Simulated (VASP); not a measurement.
BaTiO3, 10 atoms in the cell. The typed cell holds 10 atoms: a = 4.000 Å, b = 4.018 Å, c = 8.000 Å, α = 90.00°, β = 90.00°, γ = 90.00°. 

* Program: VASP 6.6.1
* Task: single point
* Functional: PBEsol
* Potentials or basis: VASP PAW PBE potentials, release 64 (Ba_sv, Ti_sv, O)
* Cutoff: 520 eV
* k mesh: 7 × 7 × 4
* Occupations: fermi-dirac, width 0.05 eV
* Spin: no spin polarisation
* Hubbard terms: Ti d U = 1.0 eV
* Dipole correction: no
* Further INCAR settings: ALGO = Normal; EDIFF = 1e-06; NBANDS = 51

Potentials or basis: VASP PAW PBE potentials, release 64 (Ba_sv, Ti_sv, O).

Launch:

```sh
$ cat potpaw_PBE.64/Ba_sv/POTCAR potpaw_PBE.64/Ti_sv/POTCAR potpaw_PBE.64/O/POTCAR > POTCAR
$ mpirun -np 4 vasp_std > vasp.out
```

Hardware: 4 MPI ranks on Oxide Virtual Turin-like Processor (shared host).

Question: How long does it take, and how much memory?

Answer: It took 7.1 min on 4 MPI ranks on Oxide Virtual Turin-like Processor (shared host), peak memory 0.56 GiB a rank. Counts: scf iterations 16, k points 99.
